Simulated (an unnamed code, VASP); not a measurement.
# Mg: VASP beside the unnamed code

```xyz
1
Lattice="0.0000 2.2456 2.2456 2.2456 0.0000 2.2456 2.2456 2.2456 0.0000" Properties=species:S:1:pos:R:3 pbc="T T T"
Mg    0.0000    0.0000    0.0000
```

Alike in both runs: task single point; functional LDA; k mesh 14 × 14 × 14; occupations fermi-dirac, width 0.1 eV; no spin polarisation.

|  | VASP | unnamed code |
| --- | --- | --- |
| version | VASP 6.6.1 | unnamed code |
| potentials or method | VASP PAW LDA potentials, release 64 (Mg), cutoff 520 eV | plane waves (420 eV) with PAW, scalar-relativistic |
| valence electrons in the cell | 2 | 10 |

```csv
,VASP,unnamed code,unnamed code less VASP
pressure (GPa),-1.7,-1.3,+0.31
```

LDA's correlation is that of Perdew and Zunger in VASP and of Perdew and Wang (1992) in the unnamed code. VASP's potentials hold 2 valence electrons a cell and the unnamed code's 10, so a difference there can come from the potentials and not from the codes.

Cost of the runs:

|  | VASP | unnamed code |
| --- | --- | --- |
| wall time | not given | 0.98 s |
| run on | 1 core | 2 threads |
| processor | AMD EPYC 7R13 (Zen 3) | Arm Neoverse V1 |
| launch command | `mpirun -np 1 vasp_std > vasp.out` | not recorded |

Each time is that of a single run on a shared host, so it is rough. A run may also have computed things that aren't shown. The unnamed code was a development build. These times show the scale of the cost.
